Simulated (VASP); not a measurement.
# Si6HO in VASP: notebook

Si6HO is run at these levels: r2SCAN, PBEsol; tasks: single point.

Program: VASP 6.6.1. These are calculated values, not measurements. Logs are shortened: lines on timing, memory, paths and dates and some standing lists are left out, and cuts for length are marked.

### 1 The cell of the first run

The cell holds a slab with vacuum, 16 atoms: a = 3.842 Å, b = 3.842 Å, c = 31.967 Å, α = 90.00°, β = 90.00°, γ = 120.00°.

### 2 Single point, r2SCAN

Contents of POSCAR:

```
Si6HO
1.0
    2.7163950000     -2.7163950000      0.0000000000
    0.0000000000      2.7163950000     -2.7163950000
   18.4563110000     18.4563110000     18.4563110000
Si O H
12 2 2
Direct
    0.0160480000      0.0059990000      0.7570820000
    0.0026940000      0.9992950000      0.4633140000
    0.9897500000      0.9926450000      0.2431000000
    0.0030540000      0.9995890000      0.5368740000
    0.3250340000      0.6602680000      0.2672680000
    0.3364130000      0.6662580000      0.5613330000
    0.3365150000      0.6661650000      0.3408790000
    0.3358010000      0.6662010000      0.6348780000
    0.6699240000      0.3328660000      0.3653110000
    0.6691940000      0.3328960000      0.6593110000
    0.6693530000      0.3326260000      0.4388540000
    0.6807600000      0.3383630000      0.7329190000
    0.0513140000      0.0224640000      0.8094730000
    0.9547080000      0.9748060000      0.1907050000
    0.7932220000      0.8943400000      0.8238790000
    0.2129840000      0.1034270000      0.1763530000
```

Contents of INCAR.step1:

```
SYSTEM = Si6HO
  PREC = Accurate
  ENCUT = 580
  ISMEAR = -1
  SIGMA = 0.05
  LREAL = .FALSE.
  LASPH = .TRUE.
  NELM = 120
  NBANDS = 45
  GGA = PE
  ALGO = Normal
  EDIFF = 1E-5
  LWAVE = .TRUE.
  LCHARG = .FALSE.
  GGA_COMPAT = .FALSE.
  NELMDL = -8
```

Contents of INCAR.step2:

```
SYSTEM = Si6HO
  PREC = Accurate
  ENCUT = 580
  EDIFF = 1E-6
  ISMEAR = -1
  SIGMA = 0.05
  LREAL = .FALSE.
  LASPH = .TRUE.
  NELM = 120
  ALGO = Normal
  ISIF = 2
  LWAVE = .FALSE.
  LCHARG = .FALSE.
  METAGGA = R2SCAN
  LMIXTAU = .TRUE.
  NBANDS = 45
  ISTART = 1
  GGA_COMPAT = .FALSE.
```

Contents of KPOINTS:

```
Automatic mesh
0
G
  4 4 1
  0 0 0
```

Potentials or basis: VASP PAW PBE potentials, release 64 (Si, O, H).

The run is started by

```console
cat potpaw_PBE.64/Si/POTCAR potpaw_PBE.64/O/POTCAR potpaw_PBE.64/H/POTCAR > POTCAR
cp INCAR.step1 INCAR
mpirun -np 1 vasp_std > vasp.out
cp INCAR.step2 INCAR
mpirun -np 1 vasp_std > vasp.out
```

OUTCAR:

```text
SYSTEM = Si6HO
   PREC = Accurate
   ENCUT = 580
   EDIFF = 1E-6
   ISMEAR = -1
   LREAL = .FALSE.
   LASPH = .TRUE.
   NELM = 120
   ISIF = 2
   METAGGA = R2SCAN
   ISTART = 1

 ion  position               nearest neighbor table
   1  0.016  0.006  0.757-  13 1.68  12 2.34  12 2.35  12 2.35
   2  0.003  0.999  0.463-   4 2.35  11 2.35  11 2.35  11 2.35
   3  0.990  0.993  0.243-  14 1.68   5 2.34   5 2.35   5 2.35
   4  0.003  1.000  0.537-   2 2.35   6 2.35   6 2.35   6 2.35
   5  0.325  0.660  0.267-   3 2.34   3 2.35   3 2.35   7 2.35
   6  0.336  0.666  0.561-   8 2.35   4 2.35   4 2.35   4 2.35
   7  0.337  0.666  0.341-   9 2.35   9 2.35   9 2.35   5 2.35
   8  0.336  0.666  0.635-   6 2.35  10 2.35  10 2.35  10 2.35
   9  0.670  0.333  0.365-  11 2.35   7 2.35   7 2.35   7 2.35
  10  0.669  0.333  0.659-   8 2.35   8 2.35   8 2.35  12 2.35
  11  0.669  0.333  0.439-   9 2.35   2 2.35   2 2.35   2 2.35
  12  0.681  0.338  0.733-   1 2.34   1 2.35   1 2.35  10 2.35
  13  0.051  0.022  0.809-  15 0.97   1 1.68
  14  0.955  0.975  0.191-  16 0.97   3 1.68
  15  0.793  0.894  0.824-  13 0.97
  16  0.213  0.103  0.176-  14 0.97

  LATTYP: Found a hexagonal cell.
 ALAT       =     3.8415626498
 C/A-ratio  =     8.3214231517

  Lattice vectors:

 A1 = (   2.7163950000,  -2.7163950000,   0.0000000000)
 A2 = (   0.0000000000,   2.7163950000,  -2.7163950000)
 A3 = (  18.4563110000,  18.4563110000,  18.4563110000)

Analysis of symmetry for initial positions (statically):
=====================================================================
 Subroutine PRICEL returns:
 Original cell was already a primitive cell.

 Routine SETGRP: Setting up the symmetry group for a
 hexagonal supercell.

 Subroutine GETGRP returns: Found  1 space group operations
 (whereof  1 operations were pure point group operations)
 out of a pool of 24 trial point group operations.

The static configuration has the point symmetry C_1 .

Analysis of symmetry for dynamics (positions and initial velocities):
=====================================================================
 Subroutine PRICEL returns:
 Original cell was already a primitive cell.

 Routine SETGRP: Setting up the symmetry group for a
 hexagonal supercell.

 Subroutine GETGRP returns: Found  1 space group operations
 (whereof  1 operations were pure point group operations)
 out of a pool of 24 trial point group operations.

The dynamic configuration has the point symmetry C_1 .

 Subroutine INISYM returns: Found  1 space group operations
 (whereof  1 operations are pure point group operations),
 and found     1 'primitive' translations

----------------------------------------------------------------------------------------

                                     Primitive cell

  volume of cell :     408.5564

  direct lattice vectors                    reciprocal lattice vectors
     2.716395000 -2.716395000  0.000000000     0.245423315 -0.122711658 -0.122711658
     0.000000000  2.716395000 -2.716395000     0.122711658  0.122711658 -0.245423315
    18.456311000 18.456311000 18.456311000     0.018060670  0.018060670  0.018060670

  length of vectors
     3.841562650  3.841562650 31.967268372     0.300580947  0.300580947  0.031281997

  position of ions in fractional coordinates (direct lattice)
     0.016048000  0.005999000  0.757082000
     0.002694000  0.999295000  0.463314000
     0.989750000  0.992645000  0.243100000
     0.003054000  0.999589000  0.536874000
     0.325034000  0.660268000  0.267268000
     0.336413000  0.666258000  0.561333000
[... 8 lines left out ...]
     0.793222000  0.894340000  0.823879000
     0.212984000  0.103427000  0.176353000

  ion indices of the primitive-cell ions
   primitive index   ion index
                 1           1
                 2           2
                 3           3
                 4           4
                 5           5
                 6           6
[... 8 lines left out ...]
                15          15
                16          16

----------------------------------------------------------------------------------------

 KPOINTS: Automatic mesh

Automatic generation of k-mesh.
 Grid dimensions read from file:
 generate k-points for:    4    4    1

 Generating k-lattice:

  Cartesian coordinates                     Fractional coordinates (reciprocal lattice)
     0.061355829 -0.030677914 -0.030677914     0.250000000  0.000000000  0.000000000
     0.030677914  0.030677914 -0.061355829     0.000000000  0.250000000  0.000000000
     0.018060670  0.018060670  0.018060670     0.000000000  0.000000000  1.000000000

  Length of vectors
     0.075145237  0.075145237  0.031281997

  Shift w.r.t. Gamma in fractional coordinates (k-lattice)
     0.000000000  0.000000000  0.000000000

 Subroutine IBZKPT returns following result:
 ===========================================

 Found     10 irreducible k-points:

 Following reciprocal coordinates:
            Coordinates               Weight
  0.000000  0.000000  0.000000      1.000000
  0.250000  0.000000  0.000000      2.000000
  0.000000  0.250000  0.000000      2.000000
 -0.250000  0.250000  0.000000      2.000000
  0.500000  0.000000  0.000000      1.000000
  0.000000  0.500000  0.000000      1.000000
  0.500000  0.500000  0.000000      1.000000
  0.250000  0.250000  0.000000      2.000000
 -0.250000  0.500000  0.000000      2.000000
  0.500000  0.250000  0.000000      2.000000
   k-points           NKPTS =     10   k-points in BZ     NKDIM =     10   number of bands    NBANDS=     45
   number of dos      NEDOS =    301   number of ions     NIONS =     16
   total plane-waves  NPLWV = 226800
   dimension x,y,z NGX =    30 NGY =   30 NGZ =  252
   dimension x,y,z NGXF=    60 NGYF=   60 NGZF=  504
   ions per type =              12   2   2
   NGX,Y,Z   is equivalent  to a cutoff of  12.98, 12.98, 13.11 a.u.
   NGXF,Y,Z  is equivalent  to a cutoff of  25.97, 25.97, 26.21 a.u.
 SYSTEM =  Si6HO
   PREC   = accura    normal or accurate (medium, high low for compatibility)
   ISTART =      1    job   : 0-new  1-cont  2-samecut
   ICHARG =      0    charge: 1-file 2-atom 10-const
   ISPIN  =      1    spin polarized calculation?
   LNONCOLLINEAR =      F non collinear calculations
   LSORBIT =      F    spin-orbit coupling
   LASPH  =      T    aspherical Exc in radial PAW
   ENCUT  =  580.0 eV  42.63 Ry    6.53 a.u.   7.54  7.54 62.77*2*pi/ulx,y,z
   NELM   =    120;   NELMIN=  2; NELMDL=  0     # of ELM steps
   EDIFF  = 0.1E-05   stopping-criterion for ELM
   LREAL  =      F    real-space projection
   EDIFFG = 0.1E-04   stopping-criterion for IOM
   NSW    =      0    number of steps for IOM
   IBRION =     -1    ionic relax: 0-MD 1-quasi-New 2-CG
   NFREE  =      0    steps in history (QN), initial steepest desc. (CG)
   ISIF   =      2    stress and relaxation
   ISYM   =      2    0-nonsym 1-usesym 2-fastsym
   POTIM  = 0.5000    time-step for ionic-motion
   TEBEG  =    0.0;   TEEND  =   0.0 temperature during run
   PSTRESS=    0.0 pullay stress
   NELECT =      62.0000    total number of electrons
   NUPDOWN=      -1.0000    fix difference up-down
   EMIN   =  10.00;   EMAX   =-10.00  energy-range for DOS
   EFERMI =   0.00;   METHOD = LEGACY
   ISMEAR =    -1;   SIGMA  =   0.05  broadening in eV -4-tet -1-fermi 0-gaus
   EFERMI_NEDOS =   21; number of points for ismear=-14 and -15
   IALGO  =     38    algorithm
   IMIX   =      4    mixing-type and parameters
     AMIX     =   0.40;   BMIX     =  1.00
     AMIX_MAG =   1.60;   BMIX_MAG =  1.00
  volume/ion in A,a.u.               =      25.53       172.32
  Fermi-wavevector in a.u.,A,eV,Ry     =   0.873215  1.650138 10.374513  0.762505
  Thomas-Fermi vector in A             =   1.992575
   LORBIT       =      0    0 simple, 1 ext, 2 COOP (PROOUT), +10 PAW based schemes
   METAGGA = R2SCAN    functional components
   LHFCALC =     F    Hartree Fock is set to
   AEXX    =    0.0000 exact exchange contribution
   IVDW    =     0    specifies the selected vdW correction
   LEPSILON=     F    determine dielectric tensor
   LRPA    =     F    only Hartree local field effects (RPA)
 non-spin polarized calculation
  energy-cutoff  :      580.00
  volume of cell :      408.56
 maximum number of plane-waves:     13037
   NGX = 15   NGY = 15   NGZ =125

 number of electron      62.0000003 magnetization

 Free energy of the ion-electron system (eV)
  ---------------------------------------------------
  ext. energy  EPLUGINS =         0.00000000
  ---------------------------------------------------
  free energy    TOTEN  =      -129.61238519 eV

  energy without entropy =     -129.61235662  energy(sigma->0) =     -129.61237091

 E-fermi :   2.3833     XC(G=0):  -6.7190

 val. band max:        1.9459134100   @ k =   0.0000   0.0000   0.0000
 cond. band min:       2.8583064629   @ k =   0.5000   0.5000   0.0000
 fundamental gap:      0.9123930528
 Fermi energy:         2.3832948301

 k-point     1 :       0.0000    0.0000    0.0000
  band No.  band energies     occupation
      1     -20.0340      2.00000
      2     -20.0318      2.00000
      3     -10.5505      2.00000
      4     -10.2985      2.00000
      5      -9.9005      2.00000
      6      -9.4172      2.00000
[... 35 lines left out ...]
     42       5.5094      0.00000
     43       5.5173      0.00000

 k-point     2 :       0.2500    0.0000    0.0000
  band No.  band energies     occupation
      1     -19.9975      2.00000
      2     -19.9953      2.00000
      3      -9.8012      2.00000
      4      -9.5631      2.00000
      5      -9.1935      2.00000
      6      -8.7537      2.00000
[... 35 lines left out ...]
     42       5.9663      0.00000
     43       6.3683      0.00000

 k-point     3 :       0.0000    0.2500    0.0000
  band No.  band energies     occupation
      1     -20.0018      2.00000
      2     -19.9996      2.00000
      3      -9.8021      2.00000
      4      -9.5663      2.00000
      5      -9.1994      2.00000
      6      -8.7606      2.00000
[... 274 lines left out ...]
      5      -8.0629      2.00000
      6      -7.7813      2.00000
[... 35 lines left out ...]
     42       6.7203      0.00000
     43       6.9200      0.00000

 k-point    10 :       0.5000    0.2500    0.0000
  band No.  band energies     occupation
      1     -19.9649      2.00000
      2     -19.9627      2.00000
      3      -8.4250      2.00000
      4      -8.2578      2.00000
      5      -8.0295      2.00000
      6      -7.7706      2.00000
[... 35 lines left out ...]
     42       6.7240      0.00000
     43       6.9058      0.00000
 [bands above 43 left out]

------------------------ aborting loop because EDIFF is reached ----------------------------------------

  FORCE on cell =-STRESS in cart. coord.  units (eV):
  Direction    XX          YY          ZZ          XY          YZ          ZX
  --------------------------------------------------------------------------------------
  -------------------------------------------------------------------------------------
  Total        0.2897553      0.6073124      0.6021355     -0.4543599     -1.0974126     -0.4690306
  in kB        1.1362920      2.3816106      2.3613092     -1.7817986     -4.3035667     -1.8393306
  external PRESSURE =       1.9597372 kB  Pullay stress =       0.0000000 kB

 VOLUME and BASIS-vectors are now :
 -----------------------------------------------------------------------------
  energy-cutoff  :      580.00
  volume of cell :      408.56
      direct lattice vectors                 reciprocal lattice vectors
     2.716395000 -2.716395000  0.000000000     0.245423315 -0.122711658 -0.122711658
     0.000000000  2.716395000 -2.716395000     0.122711658  0.122711658 -0.245423315
    18.456311000 18.456311000 18.456311000     0.018060670  0.018060670  0.018060670

 POSITION                                       TOTAL-FORCE (eV/Angst)
 -----------------------------------------------------------------------------------
     14.01653     13.94564     13.95665         0.077040      0.021674      0.032842
      8.55839     11.25823      5.83659        -0.008583     -0.009452     -0.010587
      7.17528      4.49459      1.79031        -0.076619     -0.028163     -0.023230
      9.91701     12.61570      7.19343         0.009102      0.008651      0.010450
      5.81570      5.84341      3.13923         0.001083     -0.016708     -0.020452
     11.27397     11.25613      8.55032        -0.012981     -0.013855     -0.015479
[... 8 lines left out ...]
     17.36047     15.48044     12.77639         0.225276     -0.218771     -0.215307
      3.83337      2.95723      2.97388        -0.222931      0.206406      0.204976
 -----------------------------------------------------------------------------------
    total drift:                                0.000204      0.000087      0.000367

  FREE ENERGIE OF THE ION-ELECTRON SYSTEM (eV)
  ---------------------------------------------------
  free  energy   TOTEN  =      -129.6123851944 eV

  energy  without entropy=     -129.6123566210  energy(sigma->0) =     -129.61237091
```

Wall time 49 min (1 thread of Oxide Virtual Turin-like, shared host); peak memory 0.62 GiB.

Results:

```
Free energy            : -129.6124 eV
Largest force          : 0.397 eV/Å
Band gap on the k mesh : 0.91 eV (least direct gap 1.62 eV)
```

Forces on the atoms (eV/Å):
```
Si   0.077  0.022  0.033
Si  -0.009 -0.009 -0.011
Si  -0.077 -0.028 -0.023
Si   0.009  0.009  0.010
Si   0.001 -0.017 -0.020
Si  -0.013 -0.014 -0.015
Si  -0.001  0.011  0.013
Si   0.003  0.006  0.007
Si  -0.004 -0.006 -0.007
Si   0.001 -0.015 -0.011
Si   0.013  0.015  0.016
Si  -0.002  0.021  0.016
O   -0.314  0.179  0.165
O    0.312 -0.161 -0.162
H    0.225 -0.219 -0.215
H   -0.223  0.206  0.205
```

Levels at points of the mesh, in eV from the valence-band top:
```tsv
k point	band 27	band 28	band 29	band 30	band 31	band 32	band 33	band 34	band 35	band 36
(0.00, 0.00, 0.00)	-0.45	-0.22	-0.10	-0.07	0.00	1.62	1.71	1.93	2.13	2.46
(0.50, 0.00, 0.00)	-2.30	-1.80	-1.71	-1.33	-1.22	0.92	1.13	1.30	1.53	2.00
(0.00, 0.50, 0.00)	-2.31	-1.91	-1.67	-1.50	-1.33	0.91	1.12	1.29	1.49	1.96
(0.50, 0.50, 0.00)	-2.31	-1.91	-1.67	-1.50	-1.33	0.91	1.12	1.29	1.49	1.96
```

Caveat: the k points lie up to 0.47 Å⁻¹ apart; there is no dipole correction, which matters where the two faces differ; the PAW data sets were made with another functional, which shifts forces and pressure a little.

[end of part 1 of 2]
